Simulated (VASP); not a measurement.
# PbO (P4/nmm) in VASP: notebook

Runs on PbO. Level: PBEsol. Tasks: single point.

Everything below comes from runs of VASP 6.6.1. Logs are shortened: lines on timing, memory, paths and dates and some standing lists are left out, and cuts for length are marked.

**1. The cell of the first run**

The structure is tetragonal, space group P4/nmm (No. 129). Conventional cell: a = 3.889 Å, b = 3.889 Å, c = 4.855 Å, α = 90.00°, β = 90.00°, γ = 90.00°. Within 3.0 Å of Pb (site symmetry 4mm) lie 4 O at 2.27 Å. Within 3.0 Å of O (site symmetry -4m2) lie 4 Pb at 2.27 Å and 4 O at 2.75 Å.

**2. Single point, PBEsol**

Input file INCAR:

```
SYSTEM = PbO
PREC     = Accurate       ! precision mode
ENCUT    = 600            ! plane-wave cutoff, eV
EDIFF    = 1E-6           ! SCF threshold, eV
ISMEAR   = 0              ! smearing method
SIGMA    = 0.1            ! smearing width, eV
LREAL    = .FALSE.        ! projectors in reciprocal space
LASPH    = .TRUE.         ! aspherical terms in the spheres
NELM     = 120            ! most SCF steps
ALGO     = Normal         ! electronic algorithm
ISIF     = 2              ! what is computed and relaxed
LWAVE    = .FALSE.        ! write WAVECAR
LCHARG   = .FALSE.        ! write CHGCAR
GGA      = PS             ! functional
NBANDS   = 50             ! bands
GGA_COMPAT= .FALSE.
```

Input file KPOINTS:

```
Automatic mesh
0
G
  6 6 2
  0 0 0
```

Input file POSCAR:

```
PbO
1.0
    2.7499631740     -2.7499629444      0.0000000000
    2.7499631740      2.7499629444      0.0000000000
    0.0000000000      0.0000000000      9.7108912270
Pb O
4 4
Direct
    0.7500077540      0.2499922460      0.8712316877
    0.2499922460      0.7500077540      0.1287683123
    0.7499922460      0.2500077540      0.3712316877
    0.2500077540      0.7499922460      0.6287683123
    0.2499958231      0.2500041769      0.2500000000
    0.7500041769      0.7499958231      0.7500000000
    0.2500041769      0.2499958231      0.7500000000
    0.7499958231      0.7500041769      0.2500000000
```

Potentials or basis: VASP PAW PBE potentials, release 64 (Pb_d, O).

Started as:

```
$ cat potpaw_PBE.64/Pb_d/POTCAR potpaw_PBE.64/O/POTCAR > POTCAR
$ mpirun -np 1 vasp_std > vasp.out
```

OUTCAR:

```text
SYSTEM = PbO
   PREC = Accurate
   ENCUT = 600
   EDIFF = 1E-6
   ISMEAR = 0
   LREAL = .FALSE.
   LASPH = .TRUE.
   NELM = 120
   ISIF = 2
   GGA = PS

 ion  position               nearest neighbor table
   1  0.750  0.250  0.871-   6 2.27   7 2.27   6 2.27   7 2.27   4 3.62   4 3.62   4 3.62   4 3.62
                             2 3.72   2 3.72   2 3.72   2 3.72
   2  0.250  0.750  0.129-   5 2.27   8 2.27   8 2.27   5 2.27   3 3.62   3 3.62   3 3.62   3 3.62
                             1 3.72   1 3.72   1 3.72   1 3.72
   3  0.750  0.250  0.371-   5 2.27   8 2.27   5 2.27   8 2.27   2 3.62   2 3.62   2 3.62   2 3.62
                             4 3.72   4 3.72   4 3.72   4 3.72
   4  0.250  0.750  0.629-   6 2.27   7 2.27   7 2.27   6 2.27   1 3.62   1 3.62   1 3.62   1 3.62
                             3 3.72   3 3.72   3 3.72   3 3.72
   5  0.250  0.250  0.250-   2 2.27   3 2.27   2 2.27   3 2.27
   6  0.750  0.750  0.750-   1 2.27   4 2.27   4 2.27   1 2.27
   7  0.250  0.250  0.750-   1 2.27   4 2.27   1 2.27   4 2.27
   8  0.750  0.750  0.250-   2 2.27   3 2.27   3 2.27   2 2.27

  LATTYP: Found a simple tetragonal cell.
 ALAT       =     3.8890350543
 C/A-ratio  =     2.4969924650

  Lattice vectors:

 A1 = (   2.7499631740,  -2.7499629444,   0.0000000000)
 A2 = (   2.7499631740,   2.7499629444,   0.0000000000)
 A3 = (   0.0000000000,   0.0000000000,   9.7108912270)

Analysis of symmetry for initial positions (statically):
=====================================================================
 Subroutine PRICEL returns:
 Original cell was already a primitive cell.

 Routine SETGRP: Setting up the symmetry group for a
 simple tetragonal supercell.

 Subroutine GETGRP returns: Found  8 space group operations
 (whereof  4 operations were pure point group operations)
 out of a pool of 16 trial point group operations.

The static configuration has the point symmetry C_2h.
 The point group associated with its full space group is D_2h.

Analysis of symmetry for dynamics (positions and initial velocities):
=====================================================================
 Subroutine PRICEL returns:
 Original cell was already a primitive cell.

 Routine SETGRP: Setting up the symmetry group for a
 simple tetragonal supercell.

 Subroutine GETGRP returns: Found  8 space group operations
 (whereof  4 operations were pure point group operations)
 out of a pool of 16 trial point group operations.

The dynamic configuration has the point symmetry C_2h.
 The point group associated with its full space group is D_2h.

 Subroutine INISYM returns: Found  8 space group operations
 (whereof  4 operations are pure point group operations),
 and found     1 'primitive' translations

----------------------------------------------------------------------------------------

                                     Primitive cell

  volume of cell :     146.8733

  direct lattice vectors                    reciprocal lattice vectors
     2.749963174 -2.749962944  0.000000000     0.181820617 -0.181820632  0.000000000
     2.749963174  2.749962944  0.000000000     0.181820617  0.181820632  0.000000000
     0.000000000  0.000000000  9.710891227     0.000000000  0.000000000  0.102977160

  length of vectors
     3.889035054  3.889035054  9.710891227     0.257133193  0.257133193  0.102977160

  position of ions in fractional coordinates (direct lattice)
     0.750007754  0.249992246  0.871231688
     0.249992246  0.750007754  0.128768312
     0.749992246  0.250007754  0.371231688
     0.250007754  0.749992246  0.628768312
     0.249995823  0.250004177  0.250000000
     0.750004177  0.749995823  0.750000000
     0.250004177  0.249995823  0.750000000
     0.749995823  0.750004177  0.250000000

  ion indices of the primitive-cell ions
   primitive index   ion index
                 1           1
                 2           2
                 3           3
                 4           4
                 5           5
                 6           6
                 7           7
                 8           8

----------------------------------------------------------------------------------------

 KPOINTS: Automatic mesh

Automatic generation of k-mesh.
 Grid dimensions read from file:
 generate k-points for:    6    6    2

 Generating k-lattice:

  Cartesian coordinates                     Fractional coordinates (reciprocal lattice)
     0.030303436 -0.030303439  0.000000000     0.166666667 -0.000000000  0.000000000
     0.030303436  0.030303439  0.000000000    -0.000000000  0.166666667  0.000000000
     0.000000000  0.000000000  0.051488580     0.000000000  0.000000000  0.500000000

  Length of vectors
     0.042855532  0.042855532  0.051488580

  Shift w.r.t. Gamma in fractional coordinates (k-lattice)
     0.000000000  0.000000000  0.000000000

 Subroutine IBZKPT returns following result:
 ===========================================

 Found     26 irreducible k-points:

 Following reciprocal coordinates:
            Coordinates               Weight
  0.000000  0.000000  0.000000      1.000000
  0.166667  0.000000  0.000000      4.000000
  0.333333  0.000000  0.000000      4.000000
  0.500000  0.000000  0.000000      2.000000
  0.166667  0.166667  0.000000      2.000000
 -0.166667  0.166667  0.000000      2.000000
[... 16 lines left out ...]
  0.333333  0.333333  0.500000      2.000000
 -0.333333  0.333333  0.500000      2.000000
 [... further k-points ...]
   k-points           NKPTS =     26   k-points in BZ     NKDIM =     26   number of bands    NBANDS=     50
   number of dos      NEDOS =    301   number of ions     NIONS =      8
   total plane-waves  NPLWV =  81920
   dimension x,y,z NGX =    32 NGY =   32 NGZ =   80
   dimension x,y,z NGXF=    64 NGYF=   64 NGZF=  160
   ions per type =               4   4
   NGX,Y,Z   is equivalent  to a cutoff of  13.68, 13.68, 13.70 a.u.
   NGXF,Y,Z  is equivalent  to a cutoff of  27.36, 27.36, 27.39 a.u.
 SYSTEM =  PbO
   PREC   = accura    normal or accurate (medium, high low for compatibility)
   ISTART =      0    job   : 0-new  1-cont  2-samecut
   ICHARG =      2    charge: 1-file 2-atom 10-const
   ISPIN  =      1    spin polarized calculation?
   LNONCOLLINEAR =      F non collinear calculations
   LSORBIT =      F    spin-orbit coupling
   LASPH  =      T    aspherical Exc in radial PAW
   ENCUT  =  600.0 eV  44.10 Ry    6.64 a.u.   7.77  7.77 19.40*2*pi/ulx,y,z
   NELM   =    120;   NELMIN=  2; NELMDL= -5     # of ELM steps
   EDIFF  = 0.1E-05   stopping-criterion for ELM
   LREAL  =      F    real-space projection
   EDIFFG = 0.1E-04   stopping-criterion for IOM
   NSW    =      0    number of steps for IOM
   IBRION =     -1    ionic relax: 0-MD 1-quasi-New 2-CG
   NFREE  =      0    steps in history (QN), initial steepest desc. (CG)
   ISIF   =      2    stress and relaxation
   ISYM   =      2    0-nonsym 1-usesym 2-fastsym
   POTIM  = 0.5000    time-step for ionic-motion
   TEBEG  =    0.0;   TEEND  =   0.0 temperature during run
   PSTRESS=    0.0 pullay stress
   NELECT =      80.0000    total number of electrons
   NUPDOWN=      -1.0000    fix difference up-down
   EMIN   =  10.00;   EMAX   =-10.00  energy-range for DOS
   EFERMI =   0.00;   METHOD = LEGACY
   ISMEAR =     0;   SIGMA  =   0.10  broadening in eV -4-tet -1-fermi 0-gaus
   EFERMI_NEDOS =   21; number of points for ismear=-14 and -15
   IALGO  =     38    algorithm
   IMIX   =      4    mixing-type and parameters
     AMIX     =   0.40;   BMIX     =  1.00
     AMIX_MAG =   1.60;   BMIX_MAG =  1.00
  volume/ion in A,a.u.               =      18.36       123.89
  Fermi-wavevector in a.u.,A,eV,Ry     =   1.336977  2.526520 24.320511  1.787507
  Thomas-Fermi vector in A             =   2.465562
   LORBIT       =      0    0 simple, 1 ext, 2 COOP (PROOUT), +10 PAW based schemes
   GGA     = PS    functional components
   LHFCALC =     F    Hartree Fock is set to
   AEXX    =    0.0000 exact exchange contribution
   IVDW    =     0    specifies the selected vdW correction
   LEPSILON=     F    determine dielectric tensor
   LRPA    =     F    only Hartree local field effects (RPA)
 non-spin polarized calculation
 Gauss-broadening in eV      SIGMA  =   0.10
  energy-cutoff  :      600.00
  volume of cell :      146.87
 maximum number of plane-waves:      4924
   NGX = 15   NGY = 15   NGZ = 39

 number of electron      79.9999974 magnetization

 Free energy of the ion-electron system (eV)
  ---------------------------------------------------
  ext. energy  EPLUGINS =         0.00000000
  ---------------------------------------------------
  free energy    TOTEN  =       -45.54835625 eV

  energy without entropy =      -45.54835625  energy(sigma->0) =      -45.54835625

 E-fermi :   6.4209     XC(G=0): -10.5062

 val. band max:        5.9452728292   @ k =   0.0000   0.0000   0.0000
 cond. band min:       6.8513429029   @ k =   0.5000   0.5000   0.0000
 fundamental gap:      0.9060700737
 Fermi energy:         6.4208924619

 k-point     1 :       0.0000    0.0000    0.0000
  band No.  band energies     occupation
      1     -13.0493      2.00000
      2     -13.0120      2.00000
      3     -12.3083      2.00000
      4     -12.2847      2.00000
      5     -10.2067      2.00000
      6     -10.2067      2.00000
[... 42 lines left out ...]
     49      12.7395      0.00000
     50      12.7395      0.00000

 k-point     2 :       0.1667    0.0000    0.0000
  band No.  band energies     occupation
      1     -12.9734      2.00000
      2     -12.9482      2.00000
      3     -12.3368      2.00000
      4     -12.3214      2.00000
      5     -10.1887      2.00000
      6     -10.1882      2.00000
[... 1158 lines left out ...]
 k-point    24 :      -0.3333    0.3333    0.5000
  band No.  band energies     occupation
      1     -12.6535      2.00000
      2     -12.6535      2.00000
      3     -12.4799      2.00000
      4     -12.4799      2.00000
      5     -10.0918      2.00000
      6     -10.0918      2.00000
[... 42 lines left out ...]
     49      13.0320      0.00000
     50      13.0320      0.00000

 [... further k-points ...]

------------------------ aborting loop because EDIFF is reached ----------------------------------------

  FORCE on cell =-STRESS in cart. coord.  units (eV):
  Direction    XX          YY          ZZ          XY          YZ          ZX
  --------------------------------------------------------------------------------------
  -------------------------------------------------------------------------------------
  Total        6.3151608      6.3151627      4.6929524      0.0000000      0.0000000      0.0000000
  in kB       68.8893666     68.8893877     51.1933948      0.0000000      0.0000000      0.0000000
  external PRESSURE =      62.9907164 kB  Pullay stress =       0.0000000 kB

 VOLUME and BASIS-vectors are now :
 -----------------------------------------------------------------------------
  energy-cutoff  :      600.00
  volume of cell :      146.87
      direct lattice vectors                 reciprocal lattice vectors
     2.749963174 -2.749962944  0.000000000     0.181820617 -0.181820632  0.000000000
     2.749963174  2.749962944  0.000000000     0.181820617  0.181820632  0.000000000
     0.000000000  0.000000000  9.710891227     0.000000000  0.000000000  0.102977160

 POSITION                                       TOTAL-FORCE (eV/Angst)
 -----------------------------------------------------------------------------------
      2.74996     -1.37502      8.46044         0.000000      0.000129      0.684406
      2.74996      1.37502      1.25046         0.000000     -0.000129     -0.684406
      2.74996     -1.37494      3.60499         0.000000     -0.000129      0.684406
      2.74996      1.37494      6.10590         0.000000      0.000129     -0.684406
      1.37498      0.00002      2.42772         0.000000      0.000081     -0.000000
      4.12494     -0.00002      7.28317         0.000000     -0.000081      0.000000
      1.37498     -0.00002      7.28317         0.000000     -0.000081      0.000000
      4.12494      0.00002      2.42772         0.000000      0.000081      0.000000
 -----------------------------------------------------------------------------------
    total drift:                                0.000000     -0.000000      0.000000

  FREE ENERGIE OF THE ION-ELECTRON SYSTEM (eV)
  ---------------------------------------------------
  free  energy   TOTEN  =       -45.5483562517 eV

  energy  without entropy=      -45.5483562517  energy(sigma->0) =      -45.54835625
```

Run time: 4.9 min. Hardware: 1 thread of Oxide Virtual Turin-like, shared host; peak memory 0.32 GiB.

What came out:

- Free energy: -45.5484 eV
- Pressure: 6.3 GPa
- Largest force: 0.684 eV/Å
- Band gap on the k mesh: 0.91 eV

Forces on the atoms (eV/Å):
```
Pb   0.000  0.000  0.684
Pb   0.000  0.000 -0.684
Pb   0.000  0.000  0.684
Pb   0.000  0.000 -0.684
O    0.000  0.000  0.000
O    0.000  0.000  0.000
O    0.000  0.000  0.000
O    0.000  0.000  0.000
```

Stress tensor (GPa, compression positive):
```
6.89 0.00 0.00
0.00 6.89 0.00
0.00 0.00 5.12
```

Levels at points of the mesh, in eV from the valence-band top:
| k point | band 36 | band 37 | band 38 | band 39 | band 40 | band 41 | band 42 | band 43 | band 44 | band 45 |
| --- | --- | --- | --- | --- | --- | --- | --- | --- | --- | --- |
| (0.00, 0.00, 0.00) | -1.99 | -1.96 | -1.96 | -1.23 | 0.00 | 1.94 | 2.55 | 3.81 | 3.81 | 4.22 |
| (0.50, 0.00, 0.00) | -3.37 | -1.98 | -1.98 | -1.18 | -1.18 | 3.12 | 3.12 | 3.48 | 3.48 | 6.38 |
| (0.50, 0.50, 0.00) | -1.81 | -1.30 | -1.30 | -1.30 | -1.30 | 0.91 | 0.91 | 3.31 | 3.31 | 4.96 |
| (0.00, 0.00, 0.50) | -1.97 | -1.97 | -1.97 | -0.41 | -0.41 | 2.06 | 2.06 | 4.44 | 4.44 | 4.44 |
| (0.50, 0.00, 0.50) | -3.39 | -1.52 | -1.52 | -1.52 | -1.52 | 3.29 | 3.29 | 3.29 | 3.29 | 6.59 |
| (0.50, 0.50, 0.50) | -2.18 | -1.30 | -1.30 | -1.30 | -1.30 | 1.82 | 1.82 | 1.82 | 1.82 | 5.60 |

Caveat: the cell stands under pressure; the PAW data sets were made with another functional, which shifts forces and pressure a little; spin-orbit coupling is left out, which moves the levels of the heavy elements. A k mesh can miss the band edges.

(Continued in part 2 of 2.)
